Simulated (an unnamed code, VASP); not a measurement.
**Al3C: VASP beside the unnamed code**

INCAR

```
SYSTEM = Al3C
PREC = Accurate
ENCUT = 520
EDIFF = 1E-6
ISMEAR = 0
SIGMA = 0.1
LREAL = .FALSE.
LASPH = .TRUE.
NELM = 200
ALGO = Normal
ISIF = 2
LWAVE = .FALSE.
LCHARG = .TRUE.
ISPIN = 2
MAGMOM = 0 0 0 2
LORBIT = 11
LDIPOL = .TRUE.
IDIPOL = 3
DIPOL = 0.5 0.5 0.361
GGA = PE
LELF = .TRUE.
LVHAR = .TRUE.
LVACPOTAV = .TRUE.
NBANDS = 18
GGA_COMPAT = .FALSE.
NELMDL = -8
```

KPOINTS

```
regular mesh
0
G
  9 9 1
  0 0 0
```

File POSCAR:

```
Al3C
1.0
    2.8567582918      0.0000000000      0.0000000000
   -1.4283791459      2.4740252532      0.0000000000
    0.0000000000      0.0000000000     21.6013782090
Al C
3 1
Direct
    0.6666666667      0.3333333333      0.1851733700
    0.3333333333      0.6666666667      0.2916813796
    0.0000000000      0.0000000000      0.3981865474
    0.3333333333     -0.3333333333      0.5708607150
```

Input for the unnamed code:

```yaml
crystal:
  lattice:
    - [2.8567582918, 0.0, 0.0]
    - [-1.4283791459, 2.4740252532, 0.0]
    - [0.0, 0.0, 21.601378209]
  atoms:
    - { symbol: Al, position: [0.6666666667, 0.3333333333, 0.18517337] }
    - { symbol: Al, position: [0.3333333333, 0.6666666667, 0.2916813796] }
    - { symbol: Al, position: [0.0, 0.0, 0.3981865474] }
    - { symbol: C, position: [0.3333333333, -0.3333333333, 0.570860715], spin: 2.0 }
basis:
  ecutwfc: 420
kpoints:
  mp_grid: { grid: [9, 9, 1] }
hamiltonian:
  xc: pbe
  pseudopotentials: { kind: paw, paw: { folder: soft_1 } }
scf:
  occupations: { method: gaussian, width: 0.1 }
output:
  forces: true
  eigenvalues: true
  populations: true
magnetization:
  spin_polarized: true
efield:
  axis: 3
  dipole_correction: true
  ramp_width: 0.04
```

Alike in both runs: task single point; functional PBE; k mesh 9 × 9 × 1; occupations gaussian, width 0.1 eV; collinear spin.

|  | VASP | unnamed code |
| --- | --- | --- |
| version | VASP 6.6.1 | unnamed code |
| potentials or method | VASP PAW PBE potentials, release 64 (Al, C) | scalar-relativistic, plane waves, PAW |
| plane-wave cutoff (eV) | 520 | 420 |
| valence electrons in the cell | 13 | 13 |

```tsv
	VASP	unnamed code	unnamed code less VASP
gap on the k mesh at the Fermi level (eV)	none	none	-
rms of the force components (eV/Å)	0.166	0.171	+0.0052
net moment per atom (μB)	0.20	0.19	-0.007
size of the moment on the site where the two differ most (μB)	0.36	0.57	+0.213
work function, face that differs most (eV)	6.11	6.12	+0.013
```

Site moments also hang on the region over which each program counts them. Atom by atom the forces differ by 0.005 eV/Å (rms over components). A gap of «none» marks a metal or a gap that the smearing closes. With one functional, cell and mesh, what is left measures potentials, basis and numerics.

How long it took:

- unnamed code: 13 s of wall time on 1 thread of an Arm Neoverse V2, started by `dft run input.yaml --threads 1 --pin off --max-ram 3072MiB --backend cpu --events-out ev --progress --plain --runs-dir out`.

Each time is that of a single run on a host shared with other jobs, which can slow it. A time includes anything else that the run computed. The unnamed code was a development build. These times show the scale of the cost.
